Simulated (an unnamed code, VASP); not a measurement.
WO: VASP beside the unnamed code

Contents of POSCAR:

```
WO
1.0
    0.0000000000      2.3667073723      2.3667073723
    2.3667073723      0.0000000000      2.3667073723
    4.7334147446      4.7334147446      0.0000000000
W O
2 2
Direct
    0.0000000000      1.0000000000      1.0000000000
    0.0000000000      1.0000000000      0.5000000000
    0.2500000000      0.2500000000      0.1250000000
    0.2500000000      0.2500000000      0.6250000000
```

Contents of INCAR.step1:

```
PREC = Accurate
ENCUT = 520
ISMEAR = 0
SIGMA = 0.02
LREAL = F
LASPH = T
NELM = 150
ISPIN = 2
MAGMOM = 1 -1 0 0
LMAXMIX = 4
LDAU = T
LDAUTYPE = 2
LDAUL = 2 -1
LDAUU = 6.2 0
LDAUJ = 0 0
NBANDS = 32
GGA = PE
ALGO = Normal
EDIFF = 1E-4
LWAVE = T
LCHARG = F
```

Contents of INCAR.step2:

```
PREC = Accurate
ENCUT = 520
EDIFF = 1E-6
ISMEAR = 0
SIGMA = 0.02
LREAL = F
LASPH = T
NELM = 150
ALGO = Normal
ISIF = 2
LWAVE = F
LCHARG = F
ISPIN = 2
MAGMOM = 1 -1 0 0
LORBIT = 11
LMAXMIX = 4
LDAU = T
LDAUTYPE = 2
LDAUL = 2 -1
LDAUU = 6.2 0
LDAUJ = 0 0
LDAUPRINT = 1
METAGGA = R2SCAN
LMIXTAU = T
NBANDS = 32
ISTART = 1
```

Contents of KPOINTS:

```
regular mesh
0
Gamma
  10 10 5
```

Input for the unnamed code:

```yaml
crystal:
  lattice:
    - [0.0, 2.3667073723, 2.3667073723]
    - [2.3667073723, 0.0, 2.3667073723]
    - [4.7334147446, 4.7334147446, 0.0]
  atoms:
    - { symbol: W, position: [0.0, 1.0, 1.0], spin: 1.0 }
    - { symbol: O, position: [0.25, 0.25, 0.125] }
    - { symbol: W, position: [0.0, 1.0, 0.5], spin: -1.0 }
    - { symbol: O, position: [0.25, 0.25, 0.625] }
basis:
  ecutwfc: 500
kpoints:
  mp_grid: { grid: [10, 10, 5] }
hamiltonian:
  xc: r2scan
  hubbard: { sites: [{ species: W, l: d, u_eff: 6.2 }] }
scf:
  occupations: { method: gaussian, width: 0.02 }
output:
  forces: true
  stress: true
  eigenvalues: true
  populations: true
magnetization:
  spin_polarized: true
```

Alike in both runs: task single point; functional r2SCAN; k mesh 10 × 10 × 5; occupations gaussian, width 0.02 eV; collinear spin; Hubbard terms W d U = 6.2 eV.

```csv
,VASP,unnamed code
version,VASP 6.6.1,unnamed code
potentials or method,"VASP PAW PBE potentials, release 64 (W_sv, O)","scalar-relativistic, plane waves, PAW"
plane-wave cutoff (eV),520,500
valence electrons in the cell,40,40
```

```csv
,VASP,unnamed code,unnamed code less VASP
gap on the k mesh at the Fermi level (eV),1.23,1.40,+0.172
least direct gap on the mesh (eV),1.45,1.42,-0.034
pressure (GPa),18.3,19.6,+1.27
net moment per atom (μB),0.00,0.00,0.000
size of the moment on the site where the two differ most (μB),1.83,1.35,-0.481
```

VASP's potentials were made for PBE, not for r2SCAN. Site moments also hang on the region over which each program counts them. The programs project onto different local orbitals, so the same U acts differently, and such runs can settle in different states. The unnamed code's warnings: stability check not made.

Neither program's run includes spin-orbit coupling.

Run times:

- unnamed code: 83 s of wall time on 1 thread of an Intel Xeon at 2.5 GHz (Skylake/Cascade Lake), started by `dft run input.yaml --threads 1 --pin off --max-ram 2560MiB --backend cpu --events-out ev --progress --plain --runs-dir out`.

Each run was timed once on a host shared with other jobs, which can slow it. A run may also have computed things that aren't shown. The unnamed code was a development build. These times show the scale of the cost.
